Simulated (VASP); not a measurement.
# TiH2 (P-6m2) in VASP: single point with PBE

Aim: the single point of TiH2 with PBE.

Everything below comes from runs of VASP 6.6.1. Logs are shortened: lines on timing, memory, paths and dates and some standing lists are left out, and cuts for length are marked.

### Step 1. The cell of the first run

Symmetry: P-6m2, No. 187, hexagonal system. The conventional cell has a = 2.945 Å, b = 2.945 Å, c = 3.333 Å, α = 90.00°, β = 90.00°, γ = 120.00°. Within 2.2 Å of Ti (site symmetry -6m2) lie 2 H at 1.67 Å. Within 2.4 Å of H (site symmetry -6m2) lie 3 H at 1.70 Å and 6 Ti at 2.38 Å. H (site symmetry -6m2) has 2 Ti at 1.67 Å and 3 H at 1.70 Å within 2.2 Å.

The cell was generated, and may not be a known phase.

### Step 2. Single point, PBE

The input, INCAR:

```
PREC     = Accurate       # precision mode
ENCUT    = 500            # plane-wave cutoff, eV
EDIFF    = 1E-6           # SCF threshold, eV
ISMEAR   = 0              # smearing method
SIGMA    = 0.1            # smearing width, eV
LREAL    = F              # projectors in reciprocal space
LASPH    = T              # aspherical terms in the spheres
NELM     = 120            # most SCF steps
ALGO     = Normal         # electronic algorithm
ISIF     = 2              # what is computed and relaxed
LWAVE    = F              # write WAVECAR
LCHARG   = T              # write CHGCAR
GGA      = PE             # functional
LELF     = T              # ELF
LVHAR    = T            
NBANDS   = 14             # bands
GGA_COMPAT= F
```

The input, KPOINTS:

```
Automatic mesh
0
Gamma
  18 18 14
```

The input, POSCAR:

```
TiH2
1.0
    2.9446088344      0.0000000000      0.0000000000
   -1.4723044172      2.5501060548      0.0000000000
    0.0000000000      0.0000000000      3.3332284528
Ti H
1 2
Direct
    0.0000000000      0.0000000000      0.5000000000
    0.6666666667      0.3333333333      0.0000000000
    0.0000000000      0.0000000000      0.0000000000
```

Potentials or basis: VASP PAW PBE potentials, release 64 (Ti_sv, H).

Started as:

```bash
$ cat potpaw_PBE.64/Ti_sv/POTCAR potpaw_PBE.64/H/POTCAR > POTCAR
$ mpirun -np 1 vasp_std > vasp.out
```

OUTCAR:

```text
PREC = Accurate
   ENCUT = 500
   EDIFF = 1E-6
   ISMEAR = 0
   LREAL = F
   LASPH = T
   NELM = 120
   ISIF = 2
   GGA = PE

 ion  position               nearest neighbor table
   1  0.000  0.000  0.500-   3 1.67   3 1.67
   2  0.667  0.333  0.000-
   3  0.000  0.000  0.000-   1 1.67   1 1.67

  LATTYP: Found a hexagonal cell.
 ALAT       =     2.9446088344
 C/A-ratio  =     1.1319766530

  Lattice vectors:

 A1 = (   2.9446088344,   0.0000000000,   0.0000000000)
 A2 = (  -1.4723044172,   2.5501060548,   0.0000000000)
 A3 = (   0.0000000000,   0.0000000000,   3.3332284528)

Analysis of symmetry for initial positions (statically):
=====================================================================
 Subroutine PRICEL returns:
 Original cell was already a primitive cell.

 Routine SETGRP: Setting up the symmetry group for a
 hexagonal supercell.

 Subroutine GETGRP returns: Found 12 space group operations
 (whereof 12 operations were pure point group operations)
 out of a pool of 24 trial point group operations.

The static configuration has the point symmetry D_3h.

Analysis of symmetry for dynamics (positions and initial velocities):
=====================================================================
 Subroutine PRICEL returns:
 Original cell was already a primitive cell.

 Routine SETGRP: Setting up the symmetry group for a
 hexagonal supercell.

 Subroutine GETGRP returns: Found 12 space group operations
 (whereof 12 operations were pure point group operations)
 out of a pool of 24 trial point group operations.

The dynamic configuration has the point symmetry D_3h.

 Subroutine INISYM returns: Found 12 space group operations
 (whereof 12 operations are pure point group operations),
 and found     1 'primitive' translations

----------------------------------------------------------------------------------------

                                     Primitive cell

  volume of cell :      25.0294

  direct lattice vectors                    reciprocal lattice vectors
     2.944608834  0.000000000  0.000000000     0.339603681  0.196070277  0.000000000
    -1.472304417  2.550106055  0.000000000     0.000000000  0.392140554  0.000000000
     0.000000000  0.000000000  3.333228453     0.000000000  0.000000000  0.300009440

  length of vectors
     2.944608834  2.944608834  3.333228453     0.392140554  0.392140554  0.300009440

  position of ions in fractional coordinates (direct lattice)
     0.000000000  0.000000000  0.500000000
     0.666666667  0.333333333  0.000000000
     0.000000000  0.000000000  0.000000000

  ion indices of the primitive-cell ions
   primitive index   ion index
                 1           1
                 2           2
                 3           3

----------------------------------------------------------------------------------------

 KPOINTS: Automatic mesh

Automatic generation of k-mesh.
 Grid dimensions read from file:
 generate k-points for:   18   18   14

 Generating k-lattice:

  Cartesian coordinates                     Fractional coordinates (reciprocal lattice)
     0.018866871  0.010892793  0.000000000     0.055555556 -0.000000000  0.000000000
     0.000000000  0.021785586  0.000000000     0.000000000  0.055555556  0.000000000
     0.000000000  0.000000000  0.021429246     0.000000000  0.000000000  0.071428571

  Length of vectors
     0.021785586  0.021785586  0.021429246

  Shift w.r.t. Gamma in fractional coordinates (k-lattice)
     0.000000000  0.000000000  0.000000000

 Subroutine IBZKPT returns following result:
 ===========================================

 Found    296 irreducible k-points:

 Following reciprocal coordinates:
            Coordinates               Weight
  0.000000  0.000000  0.000000      1.000000
  0.055556  0.000000  0.000000      6.000000
  0.111111  0.000000  0.000000      6.000000
  0.166667 -0.000000  0.000000      6.000000
  0.222222  0.000000  0.000000      6.000000
  0.277778  0.000000  0.000000      6.000000
[... 16 lines left out ...]
  0.333333  0.111111  0.000000     12.000000
  0.388889  0.111111  0.000000     12.000000
 [... further k-points ...]
   k-points           NKPTS =    296   k-points in BZ     NKDIM =    296   number of bands    NBANDS=     14
   number of dos      NEDOS =    301   number of ions     NIONS =      3
   total plane-waves  NPLWV =  13824
   dimension x,y,z NGX =    24 NGY =   24 NGZ =   24
   dimension x,y,z NGXF=    48 NGYF=   48 NGZF=   48
   ions per type =               1   2
   NGX,Y,Z   is equivalent  to a cutoff of  13.55, 13.55, 11.97 a.u.
   NGXF,Y,Z  is equivalent  to a cutoff of  27.10, 27.10, 23.94 a.u.
 SYSTEM =  unknown system
   PREC   = accura    normal or accurate (medium, high low for compatibility)
   ISTART =      0    job   : 0-new  1-cont  2-samecut
   ICHARG =      2    charge: 1-file 2-atom 10-const
   ISPIN  =      1    spin polarized calculation?
   LNONCOLLINEAR =      F non collinear calculations
   LSORBIT =      F    spin-orbit coupling
   LASPH  =      T    aspherical Exc in radial PAW
   ENCUT  =  500.0 eV  36.75 Ry    6.06 a.u.   5.37  5.37  6.08*2*pi/ulx,y,z
   NELM   =    120;   NELMIN=  2; NELMDL= -5     # of ELM steps
   EDIFF  = 0.1E-05   stopping-criterion for ELM
   LREAL  =      F    real-space projection
   EDIFFG = 0.1E-04   stopping-criterion for IOM
   NSW    =      0    number of steps for IOM
   IBRION =     -1    ionic relax: 0-MD 1-quasi-New 2-CG
   NFREE  =      0    steps in history (QN), initial steepest desc. (CG)
   ISIF   =      2    stress and relaxation
   ISYM   =      2    0-nonsym 1-usesym 2-fastsym
   POTIM  = 0.5000    time-step for ionic-motion
   TEBEG  =    0.0;   TEEND  =   0.0 temperature during run
   PSTRESS=    0.0 pullay stress
   NELECT =      14.0000    total number of electrons
   NUPDOWN=      -1.0000    fix difference up-down
   EMIN   =  10.00;   EMAX   =-10.00  energy-range for DOS
   EFERMI =   0.00;   METHOD = LEGACY
   ISMEAR =     0;   SIGMA  =   0.10  broadening in eV -4-tet -1-fermi 0-gaus
   EFERMI_NEDOS =   21; number of points for ismear=-14 and -15
   IALGO  =     38    algorithm
   IMIX   =      4    mixing-type and parameters
     AMIX     =   0.40;   BMIX     =  1.00
     AMIX_MAG =   1.60;   BMIX_MAG =  1.00
  volume/ion in A,a.u.               =       8.34        56.30
  Fermi-wavevector in a.u.,A,eV,Ry     =   1.348861  2.548978 24.754794  1.819426
  Thomas-Fermi vector in A             =   2.476495
   LORBIT       =      0    0 simple, 1 ext, 2 COOP (PROOUT), +10 PAW based schemes
   GGA     = PE    functional components
   LHFCALC =     F    Hartree Fock is set to
   AEXX    =    0.0000 exact exchange contribution
   IVDW    =     0    specifies the selected vdW correction
   LEPSILON=     F    determine dielectric tensor
   LRPA    =     F    only Hartree local field effects (RPA)
 non-spin polarized calculation
 Gauss-broadening in eV      SIGMA  =   0.10
  energy-cutoff  :      500.00
  volume of cell :       25.03
 maximum number of plane-waves:       654
 NGX is ok and might be reduce to    24
   NGX = 11   NGY = 11   NGZ = 13

 number of electron      13.9999996 magnetization

 Free energy of the ion-electron system (eV)
  ---------------------------------------------------
  ext. energy  EPLUGINS =         0.00000000
  ---------------------------------------------------
  free energy    TOTEN  =       -13.53880735 eV

  energy without entropy =      -13.53247483  energy(sigma->0) =      -13.53564109

 E-fermi :   6.3113     XC(G=0): -10.8754

 val. band max:        6.3055025494   @ k =   0.2222   0.1667   0.2143
 cond. band min:       6.3182968044   @ k =   0.1667   0.1111   0.3571
 fundamental gap:      0.0127942550
 Fermi energy:         6.3113063416

 k-point     1 :       0.0000    0.0000    0.0000
  band No.  band energies     occupation
      1     -50.8778      2.00000
      2     -27.2214      2.00000
      3     -26.8280      2.00000
      4     -26.8280      2.00000
      5      -3.8544      2.00000
      6       3.0119      2.00000
      7       6.9163      0.00000
      8       6.9163      0.00000
      9       8.5747      0.00000
     10       8.5747      0.00000
     11      12.1214      0.00000
     12      13.0129      0.00000
     13      17.7041      0.00000
     14      20.8096      0.00000

 k-point     2 :       0.0556    0.0000    0.0000
  band No.  band energies     occupation
      1     -50.8757      2.00000
      2     -27.2196      2.00000
      3     -26.8420      2.00000
      4     -26.8312      2.00000
      5      -3.7898      2.00000
      6       3.0501      2.00000
      7       6.8319      0.00000
      8       6.9735      0.00000
      9       8.4604      0.00000
     10       8.5625      0.00000
     11      12.0423      0.00000
     12      13.1973      0.00000
     13      17.6043      0.00000
     14      20.3960      0.00000

 k-point     3 :       0.1111    0.0000    0.0000
  band No.  band energies     occupation
      1     -50.8697      2.00000
      2     -27.2143      2.00000
      3     -26.8823      2.00000
      4     -26.8404      2.00000
      5      -3.5991      2.00000
      6       3.1534      2.00000
      7       6.5985      0.00005
      8       7.1420      0.00000
      9       8.1695      0.00000
     10       8.5277      0.00000
     11      11.8098      0.00000
     12      13.6973      0.00000
     13      17.2910      0.00000
     14      19.6081      0.00000
[... 324 lines left out ...]
 k-point    23 :       0.3333    0.1111    0.0000
  band No.  band energies     occupation
      1     -50.8140      2.00000
      2     -27.2189      2.00000
      3     -27.1651      2.00000
      4     -26.9513      2.00000
      5      -1.0381      2.00000
      6       2.8031      2.00000
      7       5.0274      2.00000
      8       6.6376      0.00000
      9       8.0616      0.00000
     10       8.8427      0.00000
     11      10.7695      0.00000
     12      13.3891      0.00000
     13      16.5613      0.00000
     14      18.3882      0.00000

 k-point    24 :       0.3889    0.1111    0.0000
  band No.  band energies     occupation
      1     -50.8083      2.00000
      2     -27.2521      2.00000
      3     -27.1601      2.00000
      4     -26.9629      2.00000
      5      -0.5356      2.00000
      6       2.4198      2.00000
      7       4.8897      2.00000
      8       6.5303      0.00196
      9       8.0127      0.00000
     10       9.0842      0.00000
     11      10.9254      0.00000
     12      12.9677      0.00000
     13      16.3983      0.00000
     14      19.1748      0.00000

 [... further k-points ...]

------------------------ aborting loop because EDIFF is reached ----------------------------------------

  FORCE on cell =-STRESS in cart. coord.  units (eV):
  Direction    XX          YY          ZZ          XY          YZ          ZX
  --------------------------------------------------------------------------------------
  -------------------------------------------------------------------------------------
  Total       -0.0463623     -0.0463623     -0.0120332      0.0000000     -0.0000000      0.0000000
  in kB       -2.9677318     -2.9677318     -0.7702676      0.0000000     -0.0000000      0.0000000
  external PRESSURE =      -2.2352437 kB  Pullay stress =       0.0000000 kB

 VOLUME and BASIS-vectors are now :
 -----------------------------------------------------------------------------
  energy-cutoff  :      500.00
  volume of cell :       25.03
      direct lattice vectors                 reciprocal lattice vectors
     2.944608834  0.000000000  0.000000000     0.339603681  0.196070277  0.000000000
    -1.472304417  2.550106055  0.000000000     0.000000000  0.392140554  0.000000000
     0.000000000  0.000000000  3.333228453     0.000000000  0.000000000  0.300009440

 POSITION                                       TOTAL-FORCE (eV/Angst)
 -----------------------------------------------------------------------------------
      0.00000      0.00000      1.66661         0.000000     -0.000000      0.000000
      1.47230      0.85004      0.00000        -0.000000      0.000000      0.000000
      0.00000      0.00000      0.00000        -0.000000      0.000000      0.000000
 -----------------------------------------------------------------------------------
    total drift:                                0.000000     -0.000000      0.000000

  FREE ENERGIE OF THE ION-ELECTRON SYSTEM (eV)
  ---------------------------------------------------
  free  energy   TOTEN  =       -13.5388073521 eV

  energy  without entropy=      -13.5324748294  energy(sigma->0) =      -13.53564109
```

It took 46 s on 1 thread of Intel Xeon (Emerald Rapids), shared host; peak memory 0.22 GiB.

What came out:

| Quantity | Value |
| --- | --- |
| Free energy | -13.5388 eV |
| Pressure | -0.2 GPa |
| Band gap on the k mesh | zero (bands 7 and 8 overlap by 1.40 eV) |
